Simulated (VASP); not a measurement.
# Ho2Sb2N (Immm) in VASP: single point with PBE

Aim: the single point of Ho2Sb2N with PBE.

All numbers are computed with VASP 6.6.1; they aren't measurements. Logs are shortened: lines on timing, memory, paths and dates and some standing lists are left out, and cuts for length are marked.

## 1. The cell of the first run

It takes space group Immm (No. 71, orthorhombic). The conventional cell has a = 3.380 Å, b = 7.759 Å, c = 8.858 Å, α = 90.00°, β = 90.00°, γ = 90.00°. Within 3.4 Å of Ho (site symmetry m2m) lie 2 N at 2.30 Å and 3 Ho at 3.11 to 3.38 Å and 6 Sb at 3.24 to 3.31 Å. Sb (site symmetry mm2) has 3 Sb at 3.01 to 3.38 Å and 6 Ho at 3.24 to 3.31 Å and 2 N at 3.38 Å within 4.0 Å. N (site symmetry mmm) has 4 Ho at 2.30 Å within 3.0 Å.

The cell was generated, and may not be a known phase.

## 2. Single point, PBE

Contents of INCAR:

```
PREC     = Accurate       # precision mode
ENCUT    = 600            # plane-wave cutoff, eV
EDIFF    = 1E-6           # SCF threshold, eV
ISMEAR   = 0              # smearing method
SIGMA    = 0.2            # smearing width, eV
LREAL    = F              # projectors in reciprocal space
LASPH    = T              # aspherical terms in the spheres
NELM     = 200            # most SCF steps
ALGO     = Normal         # electronic algorithm
ISIF     = 2              # what is computed and relaxed
LWAVE    = F              # write WAVECAR
LCHARG   = F              # write CHGCAR
GGA      = PE             # functional
NBANDS   = 24             # bands
GGA_COMPAT= F            
LMAXMIX  = 6              # l up to which the mixer works
```

Contents of KPOINTS:

```
regular mesh
0
Gamma
  5 5 5
```

Contents of POSCAR:

```
Ho2Sb2N
1.0
   -1.6902117913      4.4287730259      3.8797414998
    1.6902117913     -4.4287730259      3.8797414998
    1.6902117913      4.4287730259     -3.8797414998
Ho Sb N
2 2 1
Direct
    0.2006619390      0.7006619390      0.5000000000
    0.7993380610      0.2993380610      0.5000000000
    0.6700313225      0.5000000000      0.1700313225
    0.3299686775      0.5000000000      0.8299686775
    0.0000000000      0.0000000000      0.0000000000
```

Potentials or basis: VASP PAW PBE potentials, release 64 (Ho_3, Sb, N), 4f in core.

Command:

```console
$ cat potpaw_PBE.64/Ho_3/POTCAR potpaw_PBE.64/Sb/POTCAR potpaw_PBE.64/N/POTCAR > POTCAR
$ mpirun -np 1 vasp_std > vasp.out
```

OUTCAR:

```text
PREC = Accurate
   ENCUT = 600
   EDIFF = 1E-6
   ISMEAR = 0
   LREAL = F
   LASPH = T
   NELM = 200
   ISIF = 2
   GGA = PE

 ion  position               nearest neighbor table
   1  0.201  0.701  0.500-   5 2.30   5 2.30   2 3.11   3 3.24   4 3.24   4 3.24   3 3.24   3 3.31
                             4 3.31
   2  0.799  0.299  0.500-   5 2.30   5 2.30   1 3.11   4 3.24   3 3.24   4 3.24   3 3.24   4 3.31
                             3 3.31
   3  0.670  0.500  0.170-   4 3.01   1 3.24   2 3.24   2 3.24   1 3.24   1 3.31   2 3.31
   4  0.330  0.500  0.830-   3 3.01   2 3.24   1 3.24   1 3.24   2 3.24   2 3.31   1 3.31
   5  0.000  0.000  0.000-   1 2.30   2 2.30   1 2.30   2 2.30

  LATTYP: Found a body centered orthorhombic cell.
 ALAT       =     3.3804235826
 B/A-ratio  =     2.2954173671
 C/A-ratio  =     2.6202473848

  Lattice vectors:

 A1 = (   1.6902117913,  -4.4287730259,  -3.8797414998)
 A2 = (  -1.6902117913,  -4.4287730259,   3.8797414998)
 A3 = (  -1.6902117913,   4.4287730259,  -3.8797414998)

Analysis of symmetry for initial positions (statically):
=====================================================================
 Subroutine PRICEL returns:
 Original cell was already a primitive cell.

 Routine SETGRP: Setting up the symmetry group for a
 body centered orthorhombic supercell.

 Subroutine GETGRP returns: Found  8 space group operations
 (whereof  8 operations were pure point group operations)
 out of a pool of  8 trial point group operations.

The static configuration has the point symmetry D_2h.

Analysis of symmetry for dynamics (positions and initial velocities):
=====================================================================
 Subroutine PRICEL returns:
 Original cell was already a primitive cell.

 Routine SETGRP: Setting up the symmetry group for a
 body centered orthorhombic supercell.

 Subroutine GETGRP returns: Found  8 space group operations
 (whereof  8 operations were pure point group operations)
 out of a pool of  8 trial point group operations.

The dynamic configuration has the point symmetry D_2h.

 Subroutine INISYM returns: Found  8 space group operations
 (whereof  8 operations are pure point group operations),
 and found     1 'primitive' translations

----------------------------------------------------------------------------------------

                                     Primitive cell

  volume of cell :     116.1682

  direct lattice vectors                    reciprocal lattice vectors
    -1.690211791  4.428773026  3.879741500     0.000000000  0.112898086  0.128874565
     1.690211791 -4.428773026  3.879741500     0.295820916  0.000000000  0.128874565
     1.690211791  4.428773026 -3.879741500     0.295820916  0.112898086  0.000000000

  length of vectors
     6.125621644  6.125621644  6.125621644     0.171331934  0.322674244  0.316632266

  position of ions in fractional coordinates (direct lattice)
     0.200661939  0.700661939  0.500000000
     0.799338061  0.299338061  0.500000000
     0.670031323  0.500000000  0.170031323
     0.329968677  0.500000000  0.829968677
     0.000000000  0.000000000  0.000000000

  ion indices of the primitive-cell ions
   primitive index   ion index
                 1           1
                 2           2
                 3           3
                 4           4
                 5           5

----------------------------------------------------------------------------------------

 KPOINTS: regular mesh

Automatic generation of k-mesh.
 Grid dimensions read from file:
 generate k-points for:    5    5    5

 Generating k-lattice:

  Cartesian coordinates                     Fractional coordinates (reciprocal lattice)
     0.000000000  0.022579617  0.025774913     0.200000000 -0.000000000  0.000000000
     0.059164183  0.000000000  0.025774913    -0.000000000  0.200000000  0.000000000
     0.059164183  0.022579617  0.000000000     0.000000000  0.000000000  0.200000000

  Length of vectors
     0.034266387  0.064534849  0.063326453

  Shift w.r.t. Gamma in fractional coordinates (k-lattice)
     0.000000000  0.000000000  0.000000000

 Subroutine IBZKPT returns following result:
 ===========================================

 Found     27 irreducible k-points:

 Following reciprocal coordinates:
            Coordinates               Weight
  0.000000  0.000000  0.000000      1.000000
  0.200000  0.000000 -0.000000      4.000000
  0.400000  0.000000 -0.000000      4.000000
  0.000000  0.200000 -0.000000      4.000000
  0.200000  0.200000 -0.000000      8.000000
  0.400000  0.200000 -0.000000      8.000000
[... 16 lines left out ...]
 -0.400000 -0.200000  0.200000      4.000000
 -0.200000 -0.200000  0.200000      2.000000
 [... further k-points ...]
   k-points           NKPTS =     27   k-points in BZ     NKDIM =     27   number of bands    NBANDS=     24
   number of dos      NEDOS =    301   number of ions     NIONS =      5
   total plane-waves  NPLWV = 125000
   dimension x,y,z NGX =    50 NGY =   50 NGZ =   50
   dimension x,y,z NGXF=   100 NGYF=  100 NGZF=  100
   ions per type =               2   2   1
   NGX,Y,Z   is equivalent  to a cutoff of  13.57, 13.57, 13.57 a.u.
   NGXF,Y,Z  is equivalent  to a cutoff of  27.14, 27.14, 27.14 a.u.
 SYSTEM =  unknown system
   PREC   = accura    normal or accurate (medium, high low for compatibility)
   ISTART =      0    job   : 0-new  1-cont  2-samecut
   ICHARG =      2    charge: 1-file 2-atom 10-const
   ISPIN  =      1    spin polarized calculation?
   LNONCOLLINEAR =      F non collinear calculations
   LSORBIT =      F    spin-orbit coupling
   LASPH  =      T    aspherical Exc in radial PAW
   ENCUT  =  600.0 eV  44.10 Ry    6.64 a.u.  12.23 12.23 12.23*2*pi/ulx,y,z
   NELM   =    200;   NELMIN=  2; NELMDL= -5     # of ELM steps
   EDIFF  = 0.1E-05   stopping-criterion for ELM
   LREAL  =      F    real-space projection
   EDIFFG = 0.1E-04   stopping-criterion for IOM
   NSW    =      0    number of steps for IOM
   IBRION =     -1    ionic relax: 0-MD 1-quasi-New 2-CG
   NFREE  =      0    steps in history (QN), initial steepest desc. (CG)
   ISIF   =      2    stress and relaxation
   ISYM   =      2    0-nonsym 1-usesym 2-fastsym
   POTIM  = 0.5000    time-step for ionic-motion
   TEBEG  =    0.0;   TEEND  =   0.0 temperature during run
   PSTRESS=    0.0 pullay stress
   NELECT =      33.0000    total number of electrons
   NUPDOWN=      -1.0000    fix difference up-down
   EMIN   =  10.00;   EMAX   =-10.00  energy-range for DOS
   EFERMI =   0.00;   METHOD = LEGACY
   ISMEAR =     0;   SIGMA  =   0.20  broadening in eV -4-tet -1-fermi 0-gaus
   EFERMI_NEDOS =   21; number of points for ismear=-14 and -15
   IALGO  =     38    algorithm
   IMIX   =      4    mixing-type and parameters
     AMIX     =   0.40;   BMIX     =  1.00
     AMIX_MAG =   1.60;   BMIX_MAG =  1.00
  volume/ion in A,a.u.               =      23.23       156.79
  Fermi-wavevector in a.u.,A,eV,Ry     =   1.076177  2.033680 15.757681  1.158157
  Thomas-Fermi vector in A             =   2.212054
   LORBIT       =      0    0 simple, 1 ext, 2 COOP (PROOUT), +10 PAW based schemes
   GGA     = PE    functional components
   LHFCALC =     F    Hartree Fock is set to
   AEXX    =    0.0000 exact exchange contribution
   IVDW    =     0    specifies the selected vdW correction
   LEPSILON=     F    determine dielectric tensor
   LRPA    =     F    only Hartree local field effects (RPA)
 non-spin polarized calculation
 Gauss-broadening in eV      SIGMA  =   0.20
  energy-cutoff  :      600.00
  volume of cell :      116.17
 maximum number of plane-waves:      3902
 NGX is ok and might be reduce to    50
   NGX = 25   NGY = 25   NGZ = 25

 number of electron      33.0000000 magnetization

 Free energy of the ion-electron system (eV)
  ---------------------------------------------------
  ext. energy  EPLUGINS =         0.00000000
  ---------------------------------------------------
  free energy    TOTEN  =       -30.12895766 eV

  energy without entropy =      -30.07848921  energy(sigma->0) =      -30.10372343

 E-fermi :   5.8081     XC(G=0): -10.2685

 val. band max:        5.8080297039   @ k =   0.4000   0.0000  -0.0000
 cond. band min:       5.8131411903   @ k =  -0.4000  -0.4000   0.2000
 fundamental gap:      0.0051114864
 Fermi energy:         5.8080817599

 k-point     1 :       0.0000    0.0000    0.0000
  band No.  band energies     occupation
      1     -18.4801      2.00000
      2     -18.2001      2.00000
      3     -18.1549      2.00000
      4     -17.8282      2.00000
      5     -17.7970      2.00000
      6     -17.7062      2.00000
[... 16 lines left out ...]
     23       9.9454      0.00000
     24      10.2534      0.00000

 k-point     2 :       0.2000    0.0000   -0.0000
  band No.  band energies     occupation
      1     -18.4749      2.00000
      2     -18.2052      2.00000
      3     -18.1510      2.00000
      4     -17.8358      2.00000
      5     -17.7969      2.00000
      6     -17.7064      2.00000
[... 16 lines left out ...]
     23       9.7250      0.00000
     24      10.4154      0.00000

 k-point     3 :       0.4000    0.0000   -0.0000
  band No.  band energies     occupation
      1     -18.4662      2.00000
      2     -18.2124      2.00000
      3     -18.1460      2.00000
      4     -17.8483      2.00000
      5     -17.7968      2.00000
      6     -17.7067      2.00000
[... 16 lines left out ...]
     23       9.9291      0.00000
     24       9.9994      0.00000

 k-point     4 :       0.0000    0.2000   -0.0000
  band No.  band energies     occupation
      1     -18.4266      2.00000
      2     -18.1831      2.00000
      3     -18.1313      2.00000
      4     -18.0260      2.00000
      5     -17.9066      2.00000
      6     -17.8068      2.00000
[... 16 lines left out ...]
     23       9.5346      0.00000
     24      10.0589      0.00000

 k-point     5 :       0.2000    0.2000   -0.0000
  band No.  band energies     occupation
      1     -18.4195      2.00000
      2     -18.1894      2.00000
      3     -18.1267      2.00000
      4     -18.0240      2.00000
      5     -17.9076      2.00000
      6     -17.8180      2.00000
[... 16 lines left out ...]
     23       9.7252      0.00000
     24       9.9202      0.00000

 k-point     6 :       0.4000    0.2000   -0.0000
  band No.  band energies     occupation
      1     -18.4207      2.00000
      2     -18.1932      2.00000
      3     -18.1241      2.00000
      4     -18.0241      2.00000
      5     -17.9074      2.00000
      6     -17.8175      2.00000
[... 16 lines left out ...]
     23       9.8314      0.00000
     24       9.9983      0.00000
[... 379 lines left out ...]
 k-point    21 :       0.2000   -0.2000    0.2000
  band No.  band energies     occupation
      1     -18.4830      2.00000
      2     -18.2112      2.00000
      3     -18.1462      2.00000
      4     -17.8272      2.00000
      5     -17.7977      2.00000
      6     -17.7058      2.00000
[... 16 lines left out ...]
     23      10.2036      0.00000
     24      10.2554      0.00000

 k-point    22 :       0.4000   -0.2000    0.2000
  band No.  band energies     occupation
      1     -18.4787      2.00000
      2     -18.2195      2.00000
      3     -18.1400      2.00000
      4     -17.8344      2.00000
      5     -17.7979      2.00000
      6     -17.7058      2.00000
[... 16 lines left out ...]
     23       9.9616      0.00000
     24      10.2813      0.00000

 k-point    23 :      -0.4000   -0.2000    0.2000
  band No.  band energies     occupation
      1     -18.4677      2.00000
      2     -18.2195      2.00000
      3     -18.1399      2.00000
      4     -17.8477      2.00000
      5     -17.7972      2.00000
      6     -17.7065      2.00000
[... 16 lines left out ...]
     23       9.9587      0.00000
     24      10.3966      0.00000

 k-point    24 :      -0.2000   -0.2000    0.2000
  band No.  band energies     occupation
      1     -18.4653      2.00000
      2     -18.2113      2.00000
      3     -18.1462      2.00000
      4     -17.8487      2.00000
      5     -17.7966      2.00000
      6     -17.7069      2.00000
[... 16 lines left out ...]
     23      10.1379      0.00000
     24      10.2508      0.00000

 [... further k-points ...]

------------------------ aborting loop because EDIFF is reached ----------------------------------------

  FORCE on cell =-STRESS in cart. coord.  units (eV):
  Direction    XX          YY          ZZ          XY          YZ          ZX
  --------------------------------------------------------------------------------------
  -------------------------------------------------------------------------------------
  Total        0.3034062      0.2616434      0.5277929      0.0000000      0.0000000      0.0000000
  in kB        4.1845394      3.6085530      7.2792520      0.0000000      0.0000000      0.0000000
  external PRESSURE =       5.0241148 kB  Pullay stress =       0.0000000 kB

 VOLUME and BASIS-vectors are now :
 -----------------------------------------------------------------------------
  energy-cutoff  :      600.00
  volume of cell :      116.17
      direct lattice vectors                 reciprocal lattice vectors
    -1.690211791  4.428773026  3.879741500     0.000000000  0.112898086  0.128874565
     1.690211791 -4.428773026  3.879741500     0.295820916  0.000000000  0.128874565
     1.690211791  4.428773026 -3.879741500     0.295820916  0.112898086  0.000000000

 POSITION                                       TOTAL-FORCE (eV/Angst)
 -----------------------------------------------------------------------------------
      1.69021      0.00000      1.55703        -0.000000     -0.000000      0.039916
      0.00000      4.42877      2.32271         0.000000      0.000000     -0.039916
      0.00000      1.50606      3.87974         0.000000      0.028031     -0.000000
      1.69021      2.92271      0.00000        -0.000000     -0.028031      0.000000
      0.00000      0.00000      0.00000        -0.000000      0.000000      0.000000
 -----------------------------------------------------------------------------------
    total drift:                               -0.000000      0.000000     -0.000000

  FREE ENERGIE OF THE ION-ELECTRON SYSTEM (eV)
  ---------------------------------------------------
  free  energy   TOTEN  =       -30.1289576574 eV

  energy  without entropy=      -30.0784892103  energy(sigma->0) =      -30.10372343
```

Wall time 95 s (1 thread of Intel Xeon 6975P-C (Granite Rapids), shared host); peak memory 0.4 GiB.

What came out:

| Item | Value |
| --- | --- |
| Free energy | -30.1290 eV |
| Pressure | 0.5 GPa |
| Largest force | 0.040 eV/Å |
| Band gap on the k mesh | zero (an odd number of electrons rules out a gap without spin polarisation) |

Forces in eV/Å, atoms in the order of the input:
```
Ho   0.000  0.000  0.040
Ho   0.000  0.000 -0.040
Sb   0.000  0.028  0.000
Sb   0.000 -0.028  0.000
N    0.000  0.000  0.000
```

Levels at points of the mesh, in eV from the Fermi level:
```
           k point  band 14  band 15  band 16  band 17  band 18  band 19  band 20  band 21
(0.00, 0.00, 0.00)    -2.63    -1.55    -0.11     1.93     2.05     2.30     2.70     3.41
```

Caveat: the k points lie up to 0.40 Å⁻¹ apart, too coarse for converged energies and pressures of a metal; spin-orbit coupling is left out, which moves the levels of the heavy elements; the 4f electrons are frozen in the core, so they carry no moment and show no levels; an odd number of electrons without spin polarisation forces a metal; a magnetic or distorted state may lie lower; the run has no spin polarisation. With open d or f shells a metallic result of PBE can be an artefact of self-interaction; +U or a hybrid may open a gap.
